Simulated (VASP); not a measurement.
# Ta2H (P-4m2) in VASP: relaxation of volume and atoms at fixed shape with PBEsol

Aim: the relaxation of volume and atoms at fixed shape of Ta2H with PBEsol.

Program: VASP 6.6.1. These are calculated values, not measurements. Logs are shortened: lines on timing, memory, paths and dates and some standing lists are left out, and cuts for length are marked.

## (1) The cell of the first run

It takes space group P-4m2 (No. 115, tetragonal). Conventional cell: a = 3.372 Å, b = 3.372 Å, c = 3.410 Å, α = 90.00°, β = 90.00°, γ = 90.00°. Within 2.5 Å of Ta (site symmetry 2mm) lie 2 H at 1.90 Å. H (site symmetry -4m2) has 4 Ta at 1.90 Å within 2.5 Å.

## (2) Relaxation of volume and atoms at fixed shape, PBEsol

Contents of INCAR:

```
SYSTEM = Ta2H
  ALGO = Normal
  EDIFF = 1E-6
  EDIFFG = -0.01
  ENCUT = 600
  GGA = PS
  IBRION = 2
  ISIF = 8
  ISMEAR = 0
  LASPH = .TRUE.
  LCHARG = .FALSE.
  LREAL = .FALSE.
  LWAVE = .FALSE.
  NELM = 80
  NSW = 60
  PREC = Accurate
  SIGMA = 0.05
```

Contents of KPOINTS:

```
k-points
0
G
  12 12 12
  0 0 0
```

Contents of POSCAR:

```
Ta2H
1.0
    3.3724400000      0.0000000000      0.0000000000
    0.0000000000      3.3724400000      0.0000000000
    0.0000000000      0.0000000000      3.4101100000
Ta H
2 1
Direct
    0.5000000000      0.0000000000      0.7413200000
    0.0000000000      0.5000000000      0.2586800000
    0.0000000000      0.0000000000      0.0000000000
```

Potentials or basis: VASP PAW PBE potentials, release 64 (Ta_pv, H).

Run with:

```bash
> cat potpaw_PBE.64/Ta_pv/POTCAR potpaw_PBE.64/H/POTCAR > POTCAR
> mpirun -np 1 vasp_std > vasp.out
```

OUTCAR:

```text
SYSTEM = Ta2H
   EDIFF = 1E-6
   EDIFFG = -0.01
   ENCUT = 600
   GGA = PS
   IBRION = 2
   ISIF = 8
   ISMEAR = 0
   LASPH = .TRUE.
   LREAL = .FALSE.
   NELM = 80
   NSW = 60
   PREC = Accurate

 ion  position               nearest neighbor table
   1  0.500  0.000  0.741-   3 1.90   3 1.90   2 2.90   2 2.90   2 2.90   2 2.90   2 2.97   2 2.97
                             2 2.97   2 2.97
   2  0.000  0.500  0.259-   3 1.90   3 1.90   1 2.90   1 2.90   1 2.90   1 2.90   1 2.97   1 2.97
                             1 2.97   1 2.97
   3  0.000  0.000  0.000-   1 1.90   2 1.90   2 1.90   1 1.90

  LATTYP: Found a simple tetragonal cell.
 ALAT       =     3.3724400000
 C/A-ratio  =     1.0111699541

  Lattice vectors:

 A1 = (   3.3724400000,   0.0000000000,   0.0000000000)
 A2 = (   0.0000000000,   3.3724400000,   0.0000000000)
 A3 = (   0.0000000000,   0.0000000000,   3.4101100000)

Analysis of symmetry for initial positions (statically):
=====================================================================
 Subroutine PRICEL returns:
 Original cell was already a primitive cell.

 Routine SETGRP: Setting up the symmetry group for a
 simple tetragonal supercell.

 Subroutine GETGRP returns: Found  8 space group operations
 (whereof  8 operations were pure point group operations)
 out of a pool of 16 trial point group operations.

The static configuration has the point symmetry D_2d.

Analysis of symmetry for dynamics (positions and initial velocities):
=====================================================================
 Subroutine PRICEL returns:
 Original cell was already a primitive cell.

 Routine SETGRP: Setting up the symmetry group for a
 simple tetragonal supercell.

 Subroutine GETGRP returns: Found  8 space group operations
 (whereof  8 operations were pure point group operations)
 out of a pool of 16 trial point group operations.

The dynamic configuration has the point symmetry D_2d.

 Subroutine INISYM returns: Found  8 space group operations
 (whereof  8 operations are pure point group operations),
 and found     1 'primitive' translations

----------------------------------------------------------------------------------------

                                     Primitive cell

  volume of cell :      38.7844

  direct lattice vectors                    reciprocal lattice vectors
     3.372440000  0.000000000  0.000000000     0.296521213  0.000000000  0.000000000
     0.000000000  3.372440000  0.000000000     0.000000000  0.296521213  0.000000000
     0.000000000  0.000000000  3.410110000     0.000000000  0.000000000  0.293245672

  length of vectors
     3.372440000  3.372440000  3.410110000     0.296521213  0.296521213  0.293245672

  position of ions in fractional coordinates (direct lattice)
     0.500000000  0.000000000  0.741320000
     0.000000000  0.500000000  0.258680000
     0.000000000  0.000000000  0.000000000

  ion indices of the primitive-cell ions
   primitive index   ion index
                 1           1
                 2           2
                 3           3

----------------------------------------------------------------------------------------

 KPOINTS: k-points

Automatic generation of k-mesh.
 Grid dimensions read from file:
 generate k-points for:   12   12   12

 Generating k-lattice:

  Cartesian coordinates                     Fractional coordinates (reciprocal lattice)
     0.024710101  0.000000000  0.000000000     0.083333333  0.000000000  0.000000000
     0.000000000  0.024710101  0.000000000     0.000000000  0.083333333  0.000000000
     0.000000000  0.000000000  0.024437139     0.000000000  0.000000000  0.083333333

  Length of vectors
     0.024710101  0.024710101  0.024437139

  Shift w.r.t. Gamma in fractional coordinates (k-lattice)
     0.000000000  0.000000000  0.000000000

 Subroutine IBZKPT returns following result:
 ===========================================

 Found    196 irreducible k-points:

 Following reciprocal coordinates:
            Coordinates               Weight
  0.000000  0.000000  0.000000      1.000000
  0.083333  0.000000  0.000000      4.000000
  0.166667  0.000000  0.000000      4.000000
  0.250000  0.000000  0.000000      4.000000
  0.333333  0.000000  0.000000      4.000000
  0.416667  0.000000  0.000000      4.000000
[... 16 lines left out ...]
  0.333333  0.333333  0.000000      4.000000
  0.416667  0.333333  0.000000      8.000000
 [... further k-points ...]
   k-points           NKPTS =    196   k-points in BZ     NKDIM =    196   number of bands    NBANDS=     15
   number of dos      NEDOS =    301   number of ions     NIONS =      3
   total plane-waves  NPLWV =  21952
   dimension x,y,z NGX =    28 NGY =   28 NGZ =   28
   dimension x,y,z NGXF=    56 NGYF=   56 NGZF=   56
   ions per type =               2   1
   NGX,Y,Z   is equivalent  to a cutoff of  13.80, 13.80, 13.65 a.u.
   NGXF,Y,Z  is equivalent  to a cutoff of  27.61, 27.61, 27.30 a.u.
 SYSTEM =  Ta2H
   PREC   = accura    normal or accurate (medium, high low for compatibility)
   ISTART =      0    job   : 0-new  1-cont  2-samecut
   ICHARG =      2    charge: 1-file 2-atom 10-const
   ISPIN  =      1    spin polarized calculation?
   LNONCOLLINEAR =      F non collinear calculations
   LSORBIT =      F    spin-orbit coupling
   LASPH  =      T    aspherical Exc in radial PAW
   ENCUT  =  600.0 eV  44.10 Ry    6.64 a.u.   6.74  6.74  6.81*2*pi/ulx,y,z
   NELM   =     80;   NELMIN=  2; NELMDL= -5     # of ELM steps
   EDIFF  = 0.1E-05   stopping-criterion for ELM
   LREAL  =      F    real-space projection
   EDIFFG = -.1E-01   stopping-criterion for IOM
   NSW    =     60    number of steps for IOM
   IBRION =      2    ionic relax: 0-MD 1-quasi-New 2-CG
   NFREE  =      1    steps in history (QN), initial steepest desc. (CG)
   ISIF   =      8    stress and relaxation
   ISYM   =      2    0-nonsym 1-usesym 2-fastsym
   POTIM  = 0.5000    time-step for ionic-motion
   TEBEG  =    0.0;   TEEND  =   0.0 temperature during run
   PSTRESS=    0.0 pullay stress
   NELECT =      23.0000    total number of electrons
   NUPDOWN=      -1.0000    fix difference up-down
   EMIN   =  10.00;   EMAX   =-10.00  energy-range for DOS
   EFERMI =   0.00;   METHOD = LEGACY
   ISMEAR =     0;   SIGMA  =   0.05  broadening in eV -4-tet -1-fermi 0-gaus
   EFERMI_NEDOS =   21; number of points for ismear=-14 and -15
   IALGO  =     38    algorithm
   IMIX   =      4    mixing-type and parameters
     AMIX     =   0.40;   BMIX     =  1.00
     AMIX_MAG =   1.60;   BMIX_MAG =  1.00
  volume/ion in A,a.u.               =      12.93        87.24
  Fermi-wavevector in a.u.,A,eV,Ry     =   1.375409  2.599146 25.738816  1.891750
  Thomas-Fermi vector in A             =   2.500747
   LORBIT       =      0    0 simple, 1 ext, 2 COOP (PROOUT), +10 PAW based schemes
   GGA     = PS    functional components
   LHFCALC =     F    Hartree Fock is set to
   AEXX    =    0.0000 exact exchange contribution
   IVDW    =     0    specifies the selected vdW correction
   LEPSILON=     F    determine dielectric tensor
   LRPA    =     F    only Hartree local field effects (RPA)
 conjugate gradient relaxation of ions
 non-spin polarized calculation
 Gauss-broadening in eV      SIGMA  =   0.05
  energy-cutoff  :      600.00
  volume of cell :       38.78
 maximum number of plane-waves:      1332
 NGX is ok and might be reduce to    28

--------------------------------------- Ionic step        1  -------------------------------------------

 number of electron      22.9999998 magnetization

 Free energy of the ion-electron system (eV)
  ---------------------------------------------------
  ext. energy  EPLUGINS =         0.00000000
  ---------------------------------------------------
  free energy    TOTEN  =       -28.84080024 eV

  energy without entropy =      -28.83848219  energy(sigma->0) =      -28.83964121

------------------------ aborting loop because EDIFF is reached ----------------------------------------

  FORCE on cell =-STRESS in cart. coord.  units (eV):
  Direction    XX          YY          ZZ          XY          YZ          ZX
  --------------------------------------------------------------------------------------
  -------------------------------------------------------------------------------------
  Total       -1.0417114     -1.0417114     -0.8657964      0.0000000      0.0000000      0.0000000
  in kB      -43.0329508    -43.0329508    -35.7659288      0.0000000      0.0000000      0.0000000
  external PRESSURE =     -40.6106102 kB  Pullay stress =       0.0000000 kB
[... 133 lines left out ...]
  energy  without entropy=      -28.8478818579  energy(sigma->0) =      -28.84913212

--------------------------------------- Ionic step        5  -------------------------------------------

 number of electron      22.9999997 magnetization

 Free energy of the ion-electron system (eV)
  ---------------------------------------------------
  ext. energy  EPLUGINS =         0.00000000
  ---------------------------------------------------
  free energy    TOTEN  =       -28.85058088 eV

  energy without entropy =      -28.84806928  energy(sigma->0) =      -28.84932508

 E-fermi :   5.3968     XC(G=0): -12.7008

 val. band max:        5.3951473748   @ k =   0.3333   0.0000   0.5000
 cond. band min:       5.4057972658   @ k =   0.1667   0.0000   0.0000
 fundamental gap:      0.0106498910
 Fermi energy:         5.3967864971

 k-point     1 :       0.0000    0.0000    0.0000
  band No.  band energies     occupation
      1     -28.6499      2.00000
      2     -28.6482      2.00000
      3     -28.6482      2.00000
      4     -27.9207      2.00000
      5     -27.9207      2.00000
      6     -27.9127      2.00000
      7      -4.6414      2.00000
      8       0.3922      2.00000
      9       1.5266      2.00000
     10       5.6871      0.00000
     11       5.6871      0.00000
     12       5.9504      0.00000
     13       8.5695      0.00000
     14       8.8229      0.00000
     15      10.1391      0.00000
[... 397 lines left out ...]
 k-point    24 :       0.4167    0.3333    0.0000
  band No.  band energies     occupation
      1     -29.0061      2.00000
      2     -28.7421      2.00000
      3     -28.3025      2.00000
      4     -28.2108      2.00000
      5     -28.0962      2.00000
      6     -27.9034      2.00000
      7      -1.2411      2.00000
      8       1.2846      2.00000
      9       1.6090      2.00000
     10       4.2608      2.00000
     11       4.5225      2.00000
     12       5.4526      0.11453
     13       7.5564      0.00000
     14       8.6986      0.00000
     15       9.5062      0.00000

 [... further k-points ...]

------------------------ aborting loop because EDIFF is reached ----------------------------------------

  FORCE on cell =-STRESS in cart. coord.  units (eV):
  Direction    XX          YY          ZZ          XY          YZ          ZX
  --------------------------------------------------------------------------------------
  -------------------------------------------------------------------------------------
  Total       -0.0259284     -0.0259284      0.0803465      0.0000000      0.0000000      0.0000000
  in kB       -1.0920199     -1.0920199      3.3839261      0.0000000      0.0000000      0.0000000
  external PRESSURE =       0.3999621 kB  Pullay stress =       0.0000000 kB
[... 18 lines left out ...]
  FREE ENERGIE OF THE ION-ELECTRON SYSTEM (eV)
  ---------------------------------------------------
  free  energy   TOTEN  =       -28.8505808831 eV

  energy  without entropy=      -28.8480692761  energy(sigma->0) =      -28.84932508

 reached required accuracy - stopping structural energy minimisation
```

Wall time 3.4 min (1 thread of Intel Xeon Platinum 8488C (Sapphire Rapids), shared host); peak memory 0.27 GiB.

What came out:

```yaml
Free_energy: -28.8506 eV
Relaxed_volume: 12.68 Å³/atom
Relaxed_cell: a = 3.351 Å, b = 3.351 Å, c = 3.388 Å, α = 90.00°, β = 90.00°, γ = 90.00°
Space_group_after_relaxing_to_0.1_Å: P-4m2 (No. 115)
Energy_gained_by_relaxing: 3.3 meV/atom
Ionic_steps: 5
Pressure_after_relaxing: 0.0 GPa
Band_gap_on_the_k_mesh: zero (an odd number of electrons rules out a gap without spin polarisation)
```

Stress tensor (GPa, compression positive):
```
-0.11  0.00  0.00
 0.00 -0.11  0.00
 0.00  0.00  0.34
```

The path:
| step | energy change (eV) | largest force (eV/Å) | pressure (GPa) | volume (Å³) |
| --- | --- | --- | --- | --- |
| 1 | 0.0000 | 0.0935 | -4.06 | 38.78 |
| 2 | 0.0115 | 0.0176 | 6.47 | 36.97 |
| 3 | -0.0096 | 0.0671 | 0.01 | 38.05 |
| 4 | -0.0096 | 0.0665 | 0.07 | 38.04 |
| 5 | -0.0098 | 0.0015 | 0.04 | 38.04 |

Final structure:
```
CELL_PARAMETERS angstrom
3.35077 0.00000 0.00000
0.00000 3.35077 0.00000
0.00000 0.00000 3.38819
ATOMIC_POSITIONS crystal
Ta 0.50000 0.00000 0.73994
Ta 0.00000 0.50000 0.26006
H 0.00000 0.00000 0.00000
```

Levels at points of the mesh, in eV from the Fermi level:
```
           k point  band 10  band 11  band 12  band 13  band 14  band 15
(0.00, 0.00, 0.00)     0.29     0.29     0.55     3.17     3.43     4.74
(0.50, 0.00, 0.00)    -1.00    -0.34     0.82     1.01     1.10     2.42
(0.50, 0.50, 0.00)    -1.56    -0.60     1.40     3.44     3.44     4.32
(0.00, 0.00, 0.50)    -1.47     0.53     0.53     1.19     1.19     2.61
(0.50, 0.00, 0.50)    -1.52    -0.70     1.09     3.17     3.23     4.26
(0.50, 0.50, 0.50)    -1.43    -1.37    -1.10     4.29     4.29     4.58
```

Caveat: the PAW data sets were made with another functional, which shifts forces and pressure a little; spin-orbit coupling is left out, which moves the levels of the heavy elements.
